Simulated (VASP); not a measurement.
# ZnSe (F-43m) in VASP: notebook

Runs on ZnSe. Level: PBE. Tasks: relaxation of cell and atoms, single point.

All numbers are computed with VASP 6.6.1; they aren't measurements. Logs are shortened: lines on timing, memory, paths and dates and some standing lists are left out, and cuts for length are marked.

## Step 1: The cell of the first run

The structure is cubic, space group F-43m (No. 216). Conventional cell: a = 5.665 Å, b = 5.665 Å, c = 5.665 Å, α = 90.00°, β = 90.00°, γ = 90.00°. Zn (site symmetry -43m) has 4 Se at 2.45 Å within 3.2 Å. Se (site symmetry -43m) has 4 Zn at 2.45 Å within 3.2 Å.

## Step 2: Relaxation of cell and atoms, PBE

INCAR

```
PREC = Accurate ; ENCUT = 500
EDIFF = 1E-7 ; ISMEAR = 0
SIGMA = 0.02 ; LREAL = False
LASPH = True ; NELM = 120
ALGO = Normal ; ISIF = 3
LWAVE = False ; LCHARG = False
GGA = PE ; IBRION = 2
NSW = 100 ; EDIFFG = -0.002
GGA_COMPAT = False ; NELMIN = 4
```

KPOINTS

```
regular mesh
0
Gamma
  8 8 8
```

POSCAR

```
ZnSe
1.0
    0.0000000000      2.8324425400      2.8324425400
    2.8324425400      0.0000000000      2.8324425400
    2.8324425400      2.8324425400      0.0000000000
Zn Se
1 1
Direct
    0.0000000000      0.0000000000      0.0000000000
    0.2500000000      0.2500000000      0.2500000000
```

Potentials or basis: VASP PAW PBE potentials, release 64 (Zn, Se).

Started as:

```bash
$ cat potpaw_PBE.64/Zn/POTCAR potpaw_PBE.64/Se/POTCAR > POTCAR
$ mpirun -np 1 vasp_std > vasp.out
```

OUTCAR:

```text
PREC = Accurate
   ENCUT = 500
   EDIFF = 1E-7
   ISMEAR = 0
   LREAL = False
   LASPH = True
   NELM = 120
   ISIF = 3
   GGA = PE
   IBRION = 2
   NSW = 100
   EDIFFG = -0.002
   NELMIN = 4

 ion  position               nearest neighbor table
   1  0.000  0.000  0.000-   2 2.45   2 2.45   2 2.45   2 2.45
   2  0.250  0.250  0.250-   1 2.45   1 2.45   1 2.45   1 2.45

  LATTYP: Found a face centered cubic cell.
 ALAT       =     5.6648850800

  Lattice vectors:

 A1 = (   0.0000000000,   2.8324425400,   2.8324425400)
 A2 = (   2.8324425400,   0.0000000000,   2.8324425400)
 A3 = (   2.8324425400,   2.8324425400,   0.0000000000)

Analysis of symmetry for initial positions (statically):
=====================================================================
 Subroutine PRICEL returns:
 Original cell was already a primitive cell.

 Routine SETGRP: Setting up the symmetry group for a
 face centered cubic supercell.

 Subroutine GETGRP returns: Found 24 space group operations
 (whereof 24 operations were pure point group operations)
 out of a pool of 48 trial point group operations.

The static configuration has the point symmetry T_d .

Analysis of symmetry for dynamics (positions and initial velocities):
=====================================================================
 Subroutine PRICEL returns:
 Original cell was already a primitive cell.

 Routine SETGRP: Setting up the symmetry group for a
 face centered cubic supercell.

 Subroutine GETGRP returns: Found 24 space group operations
 (whereof 24 operations were pure point group operations)
 out of a pool of 48 trial point group operations.

The dynamic configuration has the point symmetry T_d .

 Subroutine INISYM returns: Found 24 space group operations
 (whereof 24 operations are pure point group operations),
 and found     1 'primitive' translations

----------------------------------------------------------------------------------------

                                     Primitive cell

  volume of cell :      45.4478

  direct lattice vectors                    reciprocal lattice vectors
     0.000000000  2.832442540  2.832442540    -0.176526088  0.176526088  0.176526088
     2.832442540  0.000000000  2.832442540     0.176526088 -0.176526088  0.176526088
     2.832442540  2.832442540  0.000000000     0.176526088  0.176526088 -0.176526088

  length of vectors
     4.005678655  4.005678655  4.005678655     0.305752153  0.305752153  0.305752153

  position of ions in fractional coordinates (direct lattice)
     0.000000000  0.000000000  0.000000000
     0.250000000  0.250000000  0.250000000

  ion indices of the primitive-cell ions
   primitive index   ion index
                 1           1
                 2           2

----------------------------------------------------------------------------------------

 KPOINTS: regular mesh

Automatic generation of k-mesh.
 Grid dimensions read from file:
 generate k-points for:    8    8    8

 Generating k-lattice:

  Cartesian coordinates                     Fractional coordinates (reciprocal lattice)
    -0.022065761  0.022065761  0.022065761     0.125000000  0.000000000  0.000000000
     0.022065761 -0.022065761  0.022065761     0.000000000  0.125000000  0.000000000
     0.022065761  0.022065761 -0.022065761     0.000000000  0.000000000  0.125000000

  Length of vectors
     0.038219019  0.038219019  0.038219019

  Shift w.r.t. Gamma in fractional coordinates (k-lattice)
     0.000000000  0.000000000  0.000000000

 Subroutine IBZKPT returns following result:
 ===========================================

 Found     29 irreducible k-points:

 Following reciprocal coordinates:
            Coordinates               Weight
  0.000000  0.000000  0.000000      1.000000
  0.125000  0.000000  0.000000      8.000000
  0.250000  0.000000  0.000000      8.000000
  0.375000  0.000000  0.000000      8.000000
  0.500000  0.000000  0.000000      4.000000
  0.125000  0.125000  0.000000      6.000000
[... 16 lines left out ...]
  0.500000  0.250000  0.125000     48.000000
 -0.375000  0.250000  0.125000     24.000000
 [... further k-points ...]
   k-points           NKPTS =     29   k-points in BZ     NKDIM =     29   number of bands    NBANDS=     13
   number of dos      NEDOS =    301   number of ions     NIONS =      2
   total plane-waves  NPLWV =  27000
   dimension x,y,z NGX =    30 NGY =   30 NGZ =   30
   dimension x,y,z NGXF=    60 NGYF=   60 NGZF=   60
   ions per type =               1   1
   NGX,Y,Z   is equivalent  to a cutoff of  12.45, 12.45, 12.45 a.u.
   NGXF,Y,Z  is equivalent  to a cutoff of  24.90, 24.90, 24.90 a.u.
 SYSTEM =  unknown system
   PREC   = accura    normal or accurate (medium, high low for compatibility)
   ISTART =      0    job   : 0-new  1-cont  2-samecut
   ICHARG =      2    charge: 1-file 2-atom 10-const
   ISPIN  =      1    spin polarized calculation?
   LNONCOLLINEAR =      F non collinear calculations
   LSORBIT =      F    spin-orbit coupling
   LASPH  =      T    aspherical Exc in radial PAW
   ENCUT  =  500.0 eV  36.75 Ry    6.06 a.u.   7.30  7.30  7.30*2*pi/ulx,y,z
   NELM   =    120;   NELMIN=  4; NELMDL= -5     # of ELM steps
   EDIFF  = 0.1E-06   stopping-criterion for ELM
   LREAL  =      F    real-space projection
   EDIFFG = -.2E-02   stopping-criterion for IOM
   NSW    =    100    number of steps for IOM
   IBRION =      2    ionic relax: 0-MD 1-quasi-New 2-CG
   NFREE  =      1    steps in history (QN), initial steepest desc. (CG)
   ISIF   =      3    stress and relaxation
   ISYM   =      2    0-nonsym 1-usesym 2-fastsym
   POTIM  = 0.5000    time-step for ionic-motion
   TEBEG  =    0.0;   TEEND  =   0.0 temperature during run
   PSTRESS=    0.0 pullay stress
   NELECT =      18.0000    total number of electrons
   NUPDOWN=      -1.0000    fix difference up-down
   EMIN   =  10.00;   EMAX   =-10.00  energy-range for DOS
   EFERMI =   0.00;   METHOD = LEGACY
   ISMEAR =     0;   SIGMA  =   0.02  broadening in eV -4-tet -1-fermi 0-gaus
   EFERMI_NEDOS =   21; number of points for ismear=-14 and -15
   IALGO  =     38    algorithm
   IMIX   =      4    mixing-type and parameters
     AMIX     =   0.40;   BMIX     =  1.00
     AMIX_MAG =   1.60;   BMIX_MAG =  1.00
  volume/ion in A,a.u.               =      22.72       153.35
  Fermi-wavevector in a.u.,A,eV,Ry     =   1.202249  2.271922 19.665909  1.445404
  Thomas-Fermi vector in A             =   2.338036
   LORBIT       =      0    0 simple, 1 ext, 2 COOP (PROOUT), +10 PAW based schemes
   GGA     = PE    functional components
   LHFCALC =     F    Hartree Fock is set to
   AEXX    =    0.0000 exact exchange contribution
   IVDW    =     0    specifies the selected vdW correction
   LEPSILON=     F    determine dielectric tensor
   LRPA    =     F    only Hartree local field effects (RPA)
 conjugate gradient relaxation of ions
 non-spin polarized calculation
 Gauss-broadening in eV      SIGMA  =   0.02
  energy-cutoff  :      500.00
  volume of cell :       45.45
 maximum number of plane-waves:      1174
 NGX is ok and might be reduce to    30

--------------------------------------- Ionic step        1  -------------------------------------------

 number of electron      18.0000011 magnetization

 Free energy of the ion-electron system (eV)
  ---------------------------------------------------
  ext. energy  EPLUGINS =         0.00000000
  ---------------------------------------------------
  free energy    TOTEN  =        -6.01902992 eV

  energy without entropy =       -6.01902992  energy(sigma->0) =       -6.01902992

------------------------ aborting loop because EDIFF is reached ----------------------------------------

  FORCE on cell =-STRESS in cart. coord.  units (eV):
  Direction    XX          YY          ZZ          XY          YZ          ZX
  --------------------------------------------------------------------------------------
  -------------------------------------------------------------------------------------
  Total        0.6943063      0.6943063      0.6943063      0.0000000     -0.0000000      0.0000000
  in kB       24.4764467     24.4764467     24.4764467      0.0000000     -0.0000000      0.0000000
  external PRESSURE =      24.4764467 kB  Pullay stress =       0.0000000 kB
[... 57 lines left out ...]
  energy  without entropy=       -6.0312999026  energy(sigma->0) =       -6.03129990

--------------------------------------- Ionic step        3  -------------------------------------------

 number of electron      18.0000016 magnetization

 Free energy of the ion-electron system (eV)
  ---------------------------------------------------
  ext. energy  EPLUGINS =         0.00000000
  ---------------------------------------------------
  free energy    TOTEN  =        -6.03227549 eV

  energy without entropy =       -6.03227549  energy(sigma->0) =       -6.03227549

 E-fermi :   1.4374     XC(G=0):  -9.1514

 val. band max:        1.2990019527   @ k =   0.0000   0.0000   0.0000
 cond. band min:       2.4402409831   @ k =   0.0000   0.0000   0.0000
 fundamental gap:      1.1412390304
 Fermi energy:         1.4373534442

 k-point     1 :       0.0000    0.0000    0.0000
  band No.  band energies     occupation
      1     -11.7269      2.00000
      2      -5.1177      2.00000
      3      -5.1177      2.00000
      4      -5.1177      2.00000
      5      -4.7811      2.00000
      6      -4.7811      2.00000
      7       1.2990      2.00000
      8       1.2990      2.00000
      9       1.2990      2.00000
     10       2.4402      0.00000
     11       7.1092      0.00000
     12       7.1092      0.00000
     13       7.1092      0.00000
[... 353 lines left out ...]
 k-point    24 :      -0.3750    0.2500    0.1250
  band No.  band energies     occupation
      1     -10.8793      2.00000
      2      -5.0200      2.00000
      3      -4.9884      2.00000
      4      -4.8076      2.00000
      5      -4.7742      2.00000
      6      -4.5890      2.00000
      7      -3.3874      2.00000
      8      -0.9833      2.00000
      9      -0.0739      2.00000
     10       5.4151      0.00000
     11       6.8753      0.00000
     12       8.6111      0.00000
     13       9.8480      0.00000

 [... further k-points ...]

------------------------ aborting loop because EDIFF is reached ----------------------------------------

  FORCE on cell =-STRESS in cart. coord.  units (eV):
  Direction    XX          YY          ZZ          XY          YZ          ZX
  --------------------------------------------------------------------------------------
  -------------------------------------------------------------------------------------
  Total        0.0034451      0.0034451      0.0034451      0.0000000      0.0000000     -0.0000000
  in kB        0.1168139      0.1168139      0.1168139      0.0000000      0.0000000     -0.0000000
  external PRESSURE =       0.1168139 kB  Pullay stress =       0.0000000 kB
[... 17 lines left out ...]
  FREE ENERGIE OF THE ION-ELECTRON SYSTEM (eV)
  ---------------------------------------------------
  free  energy   TOTEN  =        -6.0322754877 eV

  energy  without entropy=       -6.0322754877  energy(sigma->0) =       -6.03227549

 reached required accuracy - stopping structural energy minimisation
```

Wall time 92 s (1 thread of Intel Xeon 8481C, shared host); peak memory 0.18 GiB.

Results:

| Quantity | Value |
| --- | --- |
| Free energy | -6.0323 eV |
| Relaxed volume | 23.63 Å³/atom |
| Relaxed cell | a = 4.058 Å, b = 4.058 Å, c = 4.058 Å, α = 60.00°, β = 60.00°, γ = 60.00° |
| Space group after relaxing (to 0.1 Å) | F-43m (No. 216) |
| Energy gained by relaxing | 6.6 meV/atom |
| Ionic steps | 3 |
| Pressure after relaxing | 0.0 GPa |
| Band gap on the k mesh | 1.14 eV |

Step by step:
```tsv
step	energy change (eV)	largest force (eV/Å)	pressure (GPa)	volume (Å³)
1	0.0000	0.0000	2.45	45.45
2	-0.0123	0.0000	-0.60	47.77
3	-0.0132	0.0000	0.01	47.25
```

Final structure:
```
CELL_PARAMETERS angstrom
0.00000 2.86943 2.86943
2.86943 0.00000 2.86943
2.86943 2.86943 0.00000
ATOMIC_POSITIONS crystal
Zn 0.00000 0.00000 0.00000
Se 0.25000 0.25000 0.25000
```

## Step 3: Single point, PBE

This run uses another cell than the first one, of 23.55 Å³/atom.

INCAR

```
ALGO = Normal
EDIFF = 1E-6
ENCUT = 500
GGA = PE
GGA_COMPAT = F
ISIF = 2
ISMEAR = 0
LASPH = T
LCHARG = F
LREAL = F
LWAVE = F
NBANDS = 16
NELM = 120
PREC = Accurate
SIGMA = 0.02
```

KPOINTS

```
k-points
0
Gamma
  8 8 8
```

POSCAR

```
ZnSe
1.0
    0.0000000000      2.8664357651      2.8664357651
    2.8664357651      0.0000000000      2.8664357651
    2.8664357651      2.8664357651      0.0000000000
Zn Se
1 1
Direct
    0.0000000000      0.0000000000      0.0000000000
    0.2500000000      0.2500000000      0.2500000000
```

Potentials or basis: VASP PAW PBE potentials, release 64 (Zn, Se).

Started as:

```bash
$ cat potpaw_PBE.64/Zn/POTCAR potpaw_PBE.64/Se/POTCAR > POTCAR
$ mpirun -np 1 vasp_std > vasp.out
```

OUTCAR:

```text
EDIFF = 1E-6
   ENCUT = 500
   GGA = PE
   ISIF = 2
   ISMEAR = 0
   LASPH = T
   LREAL = F
   NELM = 120
   PREC = Accurate

 ion  position               nearest neighbor table
   1  0.000  0.000  0.000-   2 2.48   2 2.48   2 2.48   2 2.48
   2  0.250  0.250  0.250-   1 2.48   1 2.48   1 2.48   1 2.48

  LATTYP: Found a face centered cubic cell.
 ALAT       =     5.7328715302

  Lattice vectors:

 A1 = (   0.0000000000,   2.8664357651,   2.8664357651)
 A2 = (   2.8664357651,   0.0000000000,   2.8664357651)
 A3 = (   2.8664357651,   2.8664357651,   0.0000000000)

Analysis of symmetry for initial positions (statically):
=====================================================================
 Subroutine PRICEL returns:
 Original cell was already a primitive cell.

 Routine SETGRP: Setting up the symmetry group for a
 face centered cubic supercell.

 Subroutine GETGRP returns: Found 24 space group operations
 (whereof 24 operations were pure point group operations)
 out of a pool of 48 trial point group operations.

The static configuration has the point symmetry T_d .

Analysis of symmetry for dynamics (positions and initial velocities):
=====================================================================
 Subroutine PRICEL returns:
 Original cell was already a primitive cell.

 Routine SETGRP: Setting up the symmetry group for a
 face centered cubic supercell.

 Subroutine GETGRP returns: Found 24 space group operations
 (whereof 24 operations were pure point group operations)
 out of a pool of 48 trial point group operations.

The dynamic configuration has the point symmetry T_d .

 Subroutine INISYM returns: Found 24 space group operations
 (whereof 24 operations are pure point group operations),
 and found     1 'primitive' translations

----------------------------------------------------------------------------------------

[... 105 lines left out ...]
   EMIN   =  10.00;   EMAX   =-10.00  energy-range for DOS
   EFERMI =   0.00;   METHOD = LEGACY
   ISMEAR =     0;   SIGMA  =   0.02  broadening in eV -4-tet -1-fermi 0-gaus
   EFERMI_NEDOS =   21; number of points for ismear=-14 and -15
   IALGO  =     38    algorithm
   IMIX   =      4    mixing-type and parameters
     AMIX     =   0.40;   BMIX     =  1.00
     AMIX_MAG =   1.60;   BMIX_MAG =  1.00
  volume/ion in A,a.u.               =      23.55       158.94
  Fermi-wavevector in a.u.,A,eV,Ry     =   1.187992  2.244979 19.202237  1.411325
  Thomas-Fermi vector in A             =   2.324131
   LORBIT       =      0    0 simple, 1 ext, 2 COOP (PROOUT), +10 PAW based schemes
   GGA     = PE    functional components
   LHFCALC =     F    Hartree Fock is set to
   AEXX    =    0.0000 exact exchange contribution
   IVDW    =     0    specifies the selected vdW correction
   LEPSILON=     F    determine dielectric tensor
   LRPA    =     F    only Hartree local field effects (RPA)
 non-spin polarized calculation
 Gauss-broadening in eV      SIGMA  =   0.02
  energy-cutoff  :      500.00
  volume of cell :       47.10
 maximum number of plane-waves:      1243
 NGX is ok and might be reduce to    30

 number of electron      18.0000017 magnetization

 Free energy of the ion-electron system (eV)
  ---------------------------------------------------
  ext. energy  EPLUGINS =         0.00000000
  ---------------------------------------------------
  free energy    TOTEN  =        -6.03233133 eV

  energy without entropy =       -6.03233133  energy(sigma->0) =       -6.03233133

 E-fermi :   1.4103     XC(G=0):  -9.1656

 val. band max:        1.3246348013   @ k =   0.0000   0.0000   0.0000
 cond. band min:       2.4780660248   @ k =   0.0000   0.0000   0.0000
 fundamental gap:      1.1534312235
 Fermi energy:         1.4103283971

 k-point     1 :       0.0000    0.0000    0.0000
  band No.  band energies     occupation
      1     -11.7201      2.00000
      2      -5.1024      2.00000
      3      -5.1024      2.00000
      4      -5.1024      2.00000
      5      -4.7631      2.00000
      6      -4.7631      2.00000
[... 433 lines left out ...]
      3      -4.9721      2.00000
      4      -4.7900      2.00000
      5      -4.7561      2.00000
      6      -4.5695      2.00000
[... 8 lines left out ...]
     15      13.9458      0.00000
     16      14.7366      0.00000

 [... further k-points ...]
[... 5 lines left out ...]
  --------------------------------------------------------------------------------------
  -------------------------------------------------------------------------------------
  Total        0.0599811      0.0599811      0.0599811      0.0000000      0.0000000     -0.0000000
  in kB        2.0401794      2.0401794      2.0401794      0.0000000      0.0000000     -0.0000000
  external PRESSURE =       2.0401794 kB  Pullay stress =       0.0000000 kB

 VOLUME and BASIS-vectors are now :
 -----------------------------------------------------------------------------
  energy-cutoff  :      500.00
  volume of cell :       47.10
      direct lattice vectors                 reciprocal lattice vectors
     0.000000000  2.866435765  2.866435765    -0.174432655  0.174432655  0.174432655
     2.866435765  0.000000000  2.866435765     0.174432655 -0.174432655  0.174432655
     2.866435765  2.866435765  0.000000000     0.174432655  0.174432655 -0.174432655

 POSITION                                       TOTAL-FORCE (eV/Angst)
 -----------------------------------------------------------------------------------
      0.00000      0.00000      0.00000        -0.000000     -0.000000     -0.000000
      1.43322      1.43322      1.43322         0.000000      0.000000      0.000000
 -----------------------------------------------------------------------------------
    total drift:                               -0.000000     -0.000000     -0.000001

  FREE ENERGIE OF THE ION-ELECTRON SYSTEM (eV)
  ---------------------------------------------------
  free  energy   TOTEN  =        -6.0323313338 eV

  energy  without entropy=       -6.0323313338  energy(sigma->0) =       -6.03233133
```

OSZICAR:

```text
N       E                     dE             d eps       ncg     rms          rms(c)
DAV:   1     0.867965673654E+02    0.86797E+02   -0.86575E+03   928   0.124E+03
DAV:   2    -0.798024930817E+00   -0.87595E+02   -0.82490E+02  1032   0.247E+02
DAV:   3    -0.627947478988E+01   -0.54814E+01   -0.54626E+01  1176   0.618E+01
DAV:   4    -0.632189096012E+01   -0.42416E-01   -0.42412E-01  1144   0.565E+00
DAV:   5    -0.632209547064E+01   -0.20451E-03   -0.20451E-03  1136   0.357E-01    0.447E+00
DAV:   6    -0.605040430075E+01    0.27169E+00   -0.53338E-01  1392   0.231E+01    0.343E+00
DAV:   7    -0.603211904852E+01    0.18285E-01   -0.14835E-01  1064   0.339E+00    0.147E+00
DAV:   8    -0.603196589381E+01    0.15315E-03   -0.42226E-03  1240   0.614E-01    0.434E-01
DAV:   9    -0.603222677516E+01   -0.26088E-03   -0.10554E-03  1064   0.244E-01    0.672E-02
DAV:  10    -0.603232840750E+01   -0.10163E-03   -0.15552E-04  1224   0.945E-02    0.173E-02
DAV:  11    -0.603233000058E+01   -0.15931E-05   -0.28739E-05  1024   0.445E-02    0.488E-03
DAV:  12    -0.603233124071E+01   -0.12401E-05   -0.38516E-06  1240   0.129E-02    0.319E-03
DAV:  13    -0.603233133384E+01   -0.93124E-07   -0.58430E-07   880   0.585E-03
   1 F= -.60323313E+01 E0= -.60323313E+01  d E =-.703574E-12
```

stdout:

```text
POSCAR found type information on POSCAR ZnSe
 POSCAR found :  2 types and       2 ions
 scaLAPACK will be used
 LDA part: xc-table for (Slater+PW92), standard interpolation
 POSCAR, INCAR and KPOINTS ok, starting setup
 FFT: planning ... GRIDC
 FFT: planning ... GRID_SOFT
 FFT: planning ... GRID
 WAVECAR not read
 entering main loop
```

Run time: 31 s. Hardware: 1 thread of Intel Xeon 8481C, shared host; peak memory 0.17 GiB.

Results:

| Item | Value |
| --- | --- |
| Free energy | -6.0323 eV |
| Pressure | 0.2 GPa |
| Band gap on the k mesh | 1.15 eV |
